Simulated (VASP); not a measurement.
## GaP (GaP (110), 1 layers): single point with PBE

The system is GaP (GaP (110), 1 layers), a slab with vacuum.

```
Ga P
1.0
     3.89332    0.00000    0.00000
     0.00000    5.50598    0.00000
     0.00000    0.00000   16.00000
Ga P
1 1
Direct
  0.25000 0.12500 0.50000
  0.75000 0.87500 0.50000
```

- Program: VASP 6.6.1
- Task: single point
- Functional: PBE
- Potentials or basis: VASP PAW PBE potentials, release 64 (Ga_d, P)
- Cutoff: 520 eV
- k mesh: 8 × 6 × 1
- Occupations: fermi-dirac, width 0.02 eV
- Spin: no spin polarisation

| Quantity | Value |
| --- | --- |
| Largest force | 1.782 eV/Å |
| Band gap on the k mesh | zero (filled and empty bands overlap) |

Forces on the atoms (eV/Å):
```
Ga   0.000 -1.782  0.000
P    0.000  1.782  0.000
```

Levels at points of the mesh, in eV from the Fermi level:
| k point | band 7 | band 8 | band 9 | band 10 | band 11 | band 12 |
| --- | --- | --- | --- | --- | --- | --- |
| (0.00, 0.00, 0.00) | -3.52 | -1.17 | -0.89 | 0.22 | 3.36 | 3.66 |
| (0.50, 0.00, 0.00) | -5.79 | -1.25 | 0.03 | 0.12 | 2.26 | 4.20 |
| (0.00, 0.50, 0.00) | -4.05 | -1.04 | -0.85 | 1.59 | 2.96 | 3.03 |
| (0.50, 0.50, 0.00) | -5.71 | -1.65 | -0.53 | 0.08 | 2.43 | 6.17 |

It took 2.5 min on 1 thread of AMD EPYC 7R13 Processor (Zen 3) (shared host), peak memory 0.42 GiB.
